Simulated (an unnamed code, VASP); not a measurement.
**Two plane-wave programs on BaH2**

```
CELL_PARAMETERS angstrom
4.46203 0.00000 0.00000
-2.23101 3.86423 0.00000
0.00000 0.00000 6.05529
ATOMIC_POSITIONS crystal
Ba 0.66667 0.33333 0.75000
Ba 0.33333 0.66667 0.25000
H 0.33333 0.66667 0.75000
H 0.66667 0.33333 0.25000
H 0.00000 0.00000 0.50000
H 0.00000 0.00000 0.00000
```

Alike in both runs: task single point; functional PBEsol; k mesh 6 × 6 × 6; occupations gaussian, width 0.02 eV; no spin polarisation.

|  | VASP | unnamed code |
| --- | --- | --- |
| version | VASP 6.6.1 | unnamed code |
| potentials or method | VASP PAW PBE potentials, release 64 (Ba_sv, H) | scalar-relativistic, plane waves, PAW |
| plane-wave cutoff (eV) | 500 | 420 |
| valence electrons in the cell | 24 | 24 |

VASP gave:

```
gap on the k mesh at the Fermi level (eV)                     : 1.43
least direct gap on the mesh (eV)                             : 2.53
pressure (GPa)                                                : -1.8
traceless stress, the component that is largest in VASP (GPa) : -0.02
```

Estimate the unnamed code's values.

gap on the k mesh at the Fermi level (eV): 1.56; least direct gap on the mesh (eV): 2.67; pressure (GPa): -2.3; traceless stress, the component that is largest in VASP (GPa): 0.05.

VASP's potentials were made for PBE, not for PBEsol.

Neither program's run includes spin-orbit coupling.

Run times:

- unnamed code: 3.2 s of wall time on 2 threads of an Intel Xeon Platinum 8259CL (Skylake/Cascade Lake), started by `dft run input.yaml --threads 2 --pin off --max-ram 5120MiB --backend cpu --events-out ev --progress --plain --runs-dir out`.

Each run was timed once on a shared host, so it is rough. A time includes anything else that the run computed. The unnamed code was a development build.
